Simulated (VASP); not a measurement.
# TePd2Se5 (P6/mmm) in VASP: single point with PBE

Aim: the single point of TePd2Se5 with PBE.

Program: VASP 6.6.1. These are calculated values, not measurements. Logs are shortened: lines on timing, memory, paths and dates and some standing lists are left out, and cuts for length are marked.

### Step 1. The cell of the first run

It takes space group P6/mmm (No. 191, hexagonal). Conventional cell: a = 4.750 Å, b = 4.750 Å, c = 10.337 Å, α = 90.00°, β = 90.00°, γ = 120.00°. Te (site symmetry 6/mmm) has 2 Pd at 2.76 Å and 12 Se at 3.42 Å within 3.6 Å. Pd (site symmetry 6mm) has 7 Se at 2.41 to 2.83 Å and 1 Te at 2.76 Å within 3.2 Å. Within 3.6 Å of Se (site symmetry 3m) lie 3 Se at 2.74 Å and 3 Pd at 2.83 Å and 3 Te at 3.42 Å. Within 3.2 Å of Se (site symmetry 6/mmm) lie 2 Pd at 2.41 Å.

The cell was generated, and may not be a known phase.

### Step 2. Single point, PBE

INCAR reads:

```
SYSTEM = TePd2Se5
PREC = Accurate
ENCUT = 500
EDIFF = 1E-6
ISMEAR = 0
SIGMA = 0.15
LREAL = .False.
LASPH = .True.
NELM = 120
ALGO = Normal
ISIF = 2
LWAVE = .False.
LCHARG = .False.
GGA = PE
NBANDS = 38
GGA_COMPAT = .False.
```

KPOINTS reads:

```
regular mesh
0
Gamma
  3 3 1
  0 0 0
```

POSCAR reads:

```
TePd2Se5
1.0
    4.7495254541      0.0000000000      0.0000000000
   -2.3747627271      4.1132096992      0.0000000000
    0.0000000000      0.0000000000     10.3372907206
Te Pd Se
1 2 5
Direct
    0.0000000000      0.0000000000      0.5000000000
    0.0000000000      0.0000000000      0.2334554016
    0.0000000000      0.0000000000      0.7665445984
    0.3333333333      0.6666666667      0.6980385101
    0.3333333333      0.6666666667      0.3019614899
    0.6666666667      0.3333333333      0.3019614899
    0.6666666667      0.3333333333      0.6980385101
    0.0000000000      0.0000000000      0.0000000000
```

Potentials or basis: VASP PAW PBE potentials, release 64 (Te, Pd, Se).

Launch:

```console
$ cat potpaw_PBE.64/Te/POTCAR potpaw_PBE.64/Pd/POTCAR potpaw_PBE.64/Se/POTCAR > POTCAR
$ mpirun -np 1 vasp_std > vasp.out
```

OUTCAR:

```text
SYSTEM = TePd2Se5
   PREC = Accurate
   ENCUT = 500
   EDIFF = 1E-6
   ISMEAR = 0
   LREAL = .False.
   LASPH = .True.
   NELM = 120
   ISIF = 2
   GGA = PE

 ion  position               nearest neighbor table
   1  0.000  0.000  0.500-   2 2.76   3 2.76
   2  0.000  0.000  0.233-   8 2.41   1 2.76   6 2.83   5 2.83   6 2.83   5 2.83   6 2.83   5 2.83

   3  0.000  0.000  0.767-   8 2.41   1 2.76   7 2.83   4 2.83   7 2.83   4 2.83   7 2.83   4 2.83

   4  0.333  0.667  0.698-   7 2.74   7 2.74   7 2.74   3 2.83   3 2.83   3 2.83
   5  0.333  0.667  0.302-   6 2.74   6 2.74   6 2.74   2 2.83   2 2.83   2 2.83
   6  0.667  0.333  0.302-   5 2.74   5 2.74   5 2.74   2 2.83   2 2.83   2 2.83
   7  0.667  0.333  0.698-   4 2.74   4 2.74   4 2.74   3 2.83   3 2.83   3 2.83
   8  0.000  0.000  0.000-   2 2.41   3 2.41

  LATTYP: Found a hexagonal cell.
 ALAT       =     4.7495254541
 C/A-ratio  =     2.1764891715

  Lattice vectors:

 A1 = (   4.7495254541,   0.0000000000,   0.0000000000)
 A2 = (  -2.3747627271,   4.1132096992,   0.0000000000)
 A3 = (   0.0000000000,   0.0000000000,  10.3372907206)

Analysis of symmetry for initial positions (statically):
=====================================================================
 Subroutine PRICEL returns:
 Original cell was already a primitive cell.

 Routine SETGRP: Setting up the symmetry group for a
 hexagonal supercell.

 Subroutine GETGRP returns: Found 24 space group operations
 (whereof 24 operations were pure point group operations)
 out of a pool of 24 trial point group operations.

The static configuration has the point symmetry D_6h.

Analysis of symmetry for dynamics (positions and initial velocities):
=====================================================================
 Subroutine PRICEL returns:
 Original cell was already a primitive cell.

 Routine SETGRP: Setting up the symmetry group for a
 hexagonal supercell.

 Subroutine GETGRP returns: Found 24 space group operations
 (whereof 24 operations were pure point group operations)
 out of a pool of 24 trial point group operations.

The dynamic configuration has the point symmetry D_6h.

 Subroutine INISYM returns: Found 24 space group operations
 (whereof 24 operations are pure point group operations),
 and found     1 'primitive' translations

----------------------------------------------------------------------------------------

                                     Primitive cell

  volume of cell :     201.9472

  direct lattice vectors                    reciprocal lattice vectors
     4.749525454  0.000000000  0.000000000     0.210547350  0.121559569  0.000000000
    -2.374762727  4.113209699  0.000000000     0.000000000  0.243119139  0.000000000
     0.000000000  0.000000000 10.337290721     0.000000000  0.000000000  0.096737146

  length of vectors
     4.749525454  4.749525454 10.337290721     0.243119139  0.243119139  0.096737146

  position of ions in fractional coordinates (direct lattice)
     0.000000000  0.000000000  0.500000000
     0.000000000  0.000000000  0.233455402
     0.000000000  0.000000000  0.766544598
     0.333333333  0.666666667  0.698038510
     0.333333333  0.666666667  0.301961490
     0.666666667  0.333333333  0.301961490
     0.666666667  0.333333333  0.698038510
     0.000000000  0.000000000  0.000000000

  ion indices of the primitive-cell ions
   primitive index   ion index
                 1           1
                 2           2
                 3           3
                 4           4
                 5           5
                 6           6
                 7           7
                 8           8

----------------------------------------------------------------------------------------

 KPOINTS: regular mesh

Automatic generation of k-mesh.
 Grid dimensions read from file:
 generate k-points for:    3    3    1

 Generating k-lattice:

  Cartesian coordinates                     Fractional coordinates (reciprocal lattice)
     0.070182450  0.040519856  0.000000000     0.333333333  0.000000000  0.000000000
     0.000000000  0.081039713  0.000000000     0.000000000  0.333333333  0.000000000
     0.000000000  0.000000000  0.096737146     0.000000000  0.000000000  1.000000000

  Length of vectors
     0.081039713  0.081039713  0.096737146

  Shift w.r.t. Gamma in fractional coordinates (k-lattice)
     0.000000000  0.000000000  0.000000000

 Subroutine IBZKPT returns following result:
 ===========================================

 Found      3 irreducible k-points:

 Following reciprocal coordinates:
            Coordinates               Weight
  0.000000  0.000000  0.000000      1.000000
  0.333333 -0.000000  0.000000      6.000000
  0.333333  0.333333  0.000000      2.000000
   k-points           NKPTS =      3   k-points in BZ     NKDIM =      3   number of bands    NBANDS=     38
   number of dos      NEDOS =    301   number of ions     NIONS =      8
   total plane-waves  NPLWV = 103680
   dimension x,y,z NGX =    36 NGY =   36 NGZ =   80
   dimension x,y,z NGXF=    72 NGYF=   72 NGZF=  160
   ions per type =               1   2   5
   NGX,Y,Z   is equivalent  to a cutoff of  12.60, 12.60, 12.87 a.u.
   NGXF,Y,Z  is equivalent  to a cutoff of  25.20, 25.20, 25.73 a.u.
 SYSTEM =  TePd2Se5
   PREC   = accura    normal or accurate (medium, high low for compatibility)
   ISTART =      0    job   : 0-new  1-cont  2-samecut
   ICHARG =      2    charge: 1-file 2-atom 10-const
   ISPIN  =      1    spin polarized calculation?
   LNONCOLLINEAR =      F non collinear calculations
   LSORBIT =      F    spin-orbit coupling
   LASPH  =      T    aspherical Exc in radial PAW
   ENCUT  =  500.0 eV  36.75 Ry    6.06 a.u.   8.66  8.66 18.85*2*pi/ulx,y,z
   NELM   =    120;   NELMIN=  2; NELMDL= -5     # of ELM steps
   EDIFF  = 0.1E-05   stopping-criterion for ELM
   LREAL  =      F    real-space projection
   EDIFFG = 0.1E-04   stopping-criterion for IOM
   NSW    =      0    number of steps for IOM
   IBRION =     -1    ionic relax: 0-MD 1-quasi-New 2-CG
   NFREE  =      0    steps in history (QN), initial steepest desc. (CG)
   ISIF   =      2    stress and relaxation
   ISYM   =      2    0-nonsym 1-usesym 2-fastsym
   POTIM  = 0.5000    time-step for ionic-motion
   TEBEG  =    0.0;   TEEND  =   0.0 temperature during run
   PSTRESS=    0.0 pullay stress
   NELECT =      56.0000    total number of electrons
   NUPDOWN=      -1.0000    fix difference up-down
   EMIN   =  10.00;   EMAX   =-10.00  energy-range for DOS
   EFERMI =   0.00;   METHOD = LEGACY
   ISMEAR =     0;   SIGMA  =   0.15  broadening in eV -4-tet -1-fermi 0-gaus
   EFERMI_NEDOS =   21; number of points for ismear=-14 and -15
   IALGO  =     38    algorithm
   IMIX   =      4    mixing-type and parameters
     AMIX     =   0.40;   BMIX     =  1.00
     AMIX_MAG =   1.60;   BMIX_MAG =  1.00
  volume/ion in A,a.u.               =      25.24       170.35
  Fermi-wavevector in a.u.,A,eV,Ry     =   1.067558  2.017393 15.506296  1.139681
  Thomas-Fermi vector in A             =   2.203178
   LORBIT       =      0    0 simple, 1 ext, 2 COOP (PROOUT), +10 PAW based schemes
   GGA     = PE    functional components
   LHFCALC =     F    Hartree Fock is set to
   AEXX    =    0.0000 exact exchange contribution
   IVDW    =     0    specifies the selected vdW correction
   LEPSILON=     F    determine dielectric tensor
   LRPA    =     F    only Hartree local field effects (RPA)
 non-spin polarized calculation
 Gauss-broadening in eV      SIGMA  =   0.15
  energy-cutoff  :      500.00
  volume of cell :      201.95
 maximum number of plane-waves:      5143
 NGX is ok and might be reduce to    36

 number of electron      55.9999996 magnetization

 Free energy of the ion-electron system (eV)
  ---------------------------------------------------
  ext. energy  EPLUGINS =         0.00000000
  ---------------------------------------------------
  free energy    TOTEN  =       -28.56455521 eV

  energy without entropy =      -28.44063118  energy(sigma->0) =      -28.50259320

 E-fermi :   4.0545     XC(G=0):  -9.4705

 val. band max:        4.0064830417   @ k =   0.3333  -0.0000   0.0000
 cond. band min:       4.1417521778   @ k =   0.0000   0.0000   0.0000
 fundamental gap:      0.1352691361
 Fermi energy:         4.0545131352

 k-point     1 :       0.0000    0.0000    0.0000
  band No.  band energies     occupation
      1     -11.1220      2.00000
      2     -10.8933      2.00000
      3      -8.0536      2.00000
      4      -6.8938      2.00000
      5      -6.8297      2.00000
      6      -6.7074      2.00000
      7      -1.5494      2.00000
      8      -1.5494      2.00000
      9      -1.4878      2.00000
     10      -1.4878      2.00000
     11      -1.1461      2.00000
     12      -0.1251      2.00000
     13       0.2174      2.00000
     14       0.2174      2.00000
     15       0.3255      2.00000
     16       0.7828      2.00000
     17       0.7828      2.00000
     18       2.0788      2.00000
     19       2.0788      2.00000
     20       2.0958      2.00000
     21       2.7840      2.00000
     22       2.7840      2.00000
     23       2.8724      2.00000
     24       2.8724      2.00000
     25       3.0525      2.00000
     26       3.4483      2.00000
     27       3.4483      2.00000
     28       3.6082      1.99997
     29       4.1418      0.41079
     30       4.1418      0.41079
     31       4.2134      0.13419
     32       4.4414      0.00026
     33       5.2423      0.00000
     34       5.2423      0.00000
     35       7.5190      0.00000
     36       8.3900      0.00000
     37      10.0604      0.00000
     38      10.0604      0.00000

 k-point     2 :       0.3333   -0.0000    0.0000
  band No.  band energies     occupation
      1     -10.4234      2.00000
      2     -10.2478      2.00000
      3      -8.2865      2.00000
      4      -8.1578      2.00000
      5      -8.0008      2.00000
      6      -6.7388      2.00000
      7      -1.8476      2.00000
      8      -1.5561      2.00000
      9      -1.3978      2.00000
     10      -1.0116      2.00000
     11      -0.4292      2.00000
     12       0.3563      2.00000
     13       0.4214      2.00000
     14       0.5839      2.00000
     15       0.8192      2.00000
     16       0.9940      2.00000
     17       1.0013      2.00000
     18       1.2342      2.00000
     19       1.3701      2.00000
     20       1.5555      2.00000
     21       1.7757      2.00000
     22       1.8044      2.00000
     23       2.6698      2.00000
     24       2.8410      2.00000
     25       3.1522      2.00000
     26       3.4072      2.00000
     27       3.4645      2.00000
     28       4.0065      1.34933
     29       4.1925      0.19315
     30       4.3705      0.00289
     31       4.6242      0.00000
     32       5.7354      0.00000
     33       5.8900      0.00000
     34       6.3931      0.00000
     35       8.8700      0.00000
     36       9.6542      0.00000
     37      10.5778      0.00000
     38      10.8363      0.00000

 k-point     3 :       0.3333    0.3333    0.0000
  band No.  band energies     occupation
      1      -9.3949      2.00000
      2      -9.3949      2.00000
      3      -9.2962      2.00000
      4      -9.2962      2.00000
      5      -8.0191      2.00000
      6      -6.9951      2.00000
      7      -2.8387      2.00000
      8      -1.9197      2.00000
      9      -0.7480      2.00000
     10      -0.4051      2.00000
     11      -0.4051      2.00000
     12       0.3493      2.00000
     13       0.3493      2.00000
     14       1.0604      2.00000
     15       1.0604      2.00000
     16       1.4057      2.00000
     17       1.4057      2.00000
     18       1.4270      2.00000
     19       1.4270      2.00000
     20       1.8815      2.00000
     21       2.0643      2.00000
     22       2.1655      2.00000
     23       2.1655      2.00000
     24       2.2885      2.00000
     25       2.2885      2.00000
     26       3.5061      2.00000
     27       3.5061      2.00000
     28       3.9922      1.44293
     29       3.9922      1.44293
     30       4.6760      0.00000
     31       5.0753      0.00000
     32       5.0753      0.00000
     33       6.5336      0.00000
     34       6.5930      0.00000
     35       6.7325      0.00000
     36      10.2704      0.00000
     37      10.4995      0.00000
     38      11.1844      0.00000

------------------------ aborting loop because EDIFF is reached ----------------------------------------

  FORCE on cell =-STRESS in cart. coord.  units (eV):
  Direction    XX          YY          ZZ          XY          YZ          ZX
  --------------------------------------------------------------------------------------
  -------------------------------------------------------------------------------------
  Total        0.2458397      0.2458397     -0.2078338     -0.0000000      0.0000000      0.0000000
  in kB        1.9504049      1.9504049     -1.6488794     -0.0000000      0.0000000      0.0000000
  external PRESSURE =       0.7506435 kB  Pullay stress =       0.0000000 kB

 VOLUME and BASIS-vectors are now :
 -----------------------------------------------------------------------------
  energy-cutoff  :      500.00
  volume of cell :      201.95
      direct lattice vectors                 reciprocal lattice vectors
     4.749525454  0.000000000  0.000000000     0.210547350  0.121559569  0.000000000
    -2.374762727  4.113209699  0.000000000     0.000000000  0.243119139  0.000000000
     0.000000000  0.000000000 10.337290721     0.000000000  0.000000000  0.096737146

 POSITION                                       TOTAL-FORCE (eV/Angst)
 -----------------------------------------------------------------------------------
      0.00000      0.00000      5.16865         0.000000     -0.000000      0.000000
      0.00000      0.00000      2.41330         0.000000      0.000000     -0.059114
      0.00000      0.00000      7.92399        -0.000000     -0.000000      0.059114
     -0.00000      2.74214      7.21583         0.000000      0.000000     -0.015292
     -0.00000      2.74214      3.12146        -0.000000      0.000000      0.015292
      2.37476      1.37107      3.12146         0.000000     -0.000000      0.015292
      2.37476      1.37107      7.21583        -0.000000      0.000000     -0.015292
      0.00000      0.00000      0.00000         0.000000     -0.000000      0.000000
 -----------------------------------------------------------------------------------
    total drift:                               -0.000000      0.000000     -0.000000

  FREE ENERGIE OF THE ION-ELECTRON SYSTEM (eV)
  ---------------------------------------------------
  free  energy   TOTEN  =       -28.5645552112 eV

  energy  without entropy=      -28.4406311825  energy(sigma->0) =      -28.50259320
```

Run time: 41 s. Hardware: 1 thread of Intel Xeon (Emerald Rapids), shared host; peak memory 0.3 GiB.

What came out:

- Free energy: -28.5646 eV
- Pressure: 0.1 GPa
- Largest force: 0.059 eV/Å
- Band gap on the k mesh: zero (bands 28 and 29 overlap by 0.01 eV)

Forces on the atoms (eV/Å):
```
Te   0.000  0.000  0.000
Pd   0.000  0.000 -0.059
Pd   0.000  0.000  0.059
Se   0.000  0.000 -0.015
Se   0.000  0.000  0.015
Se   0.000  0.000  0.015
Se   0.000  0.000 -0.015
Se   0.000  0.000  0.000
```

Stress tensor (GPa, compression positive):
```
 0.20  0.00  0.00
 0.00  0.20  0.00
 0.00  0.00 -0.16
```

Caveat: the k points lie up to 0.61 Å⁻¹ apart; spin-orbit coupling is left out, which moves the levels of the heavy elements.

The gap in the log of VASP goes by the Fermi energy; the results here count the filled bands.